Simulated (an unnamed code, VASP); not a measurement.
**KAl: VASP beside the unnamed code**

```
K Al
1.0
     4.12550    0.00000    0.00000
     0.00000    4.12550    0.00000
     0.00000    0.00000    4.12550
K Al
1 1
Direct
  0.50000 0.50000 0.50000
  0.00000 0.00000 0.00000
```

Change from the starting cell: species swapped into the TmIr type (Pm-3m, No. 221).

Alike in both runs: functional PBE; k mesh 14 × 14 × 14; occupations gaussian, width 0.1 eV; no spin polarisation.

The unnamed code relaxed the structure, and its values are those at the end. VASP's run is a single point on that final structure, the one shown.

|  | VASP | unnamed code |
| --- | --- | --- |
| version | VASP 6.6.1 | unnamed code |
| potentials or method | VASP PAW PBE potentials, release 64 (K_sv, Al) | scalar-relativistic, plane waves, PAW |
| plane-wave cutoff (eV) | 520 | 420 |
| valence electrons in the cell | 12 | 12 |

|  | VASP | unnamed code | unnamed code less VASP |
| --- | --- | --- | --- |
| gap on the k mesh at the Fermi level (eV) | none | none | - |
| pressure (GPa) | 0.0 | 0.0 | -0.01 |

A gap of «none» marks a metal or a gap that the smearing closes.

How long it took:

- unnamed code: 8.6 s of wall time on 1 thread of an AMD EPYC 9R45 (Zen 5), started by `dft run input.yaml --threads 1 --pin off --max-ram 2048MiB --backend cpu --events-out ev --progress --plain --runs-dir out`.

Each time is that of a single run on a shared host, so it is rough. The unnamed code's time covers its whole relaxation, of 4 steps. The unnamed code was a development build. These times show the scale of the cost.
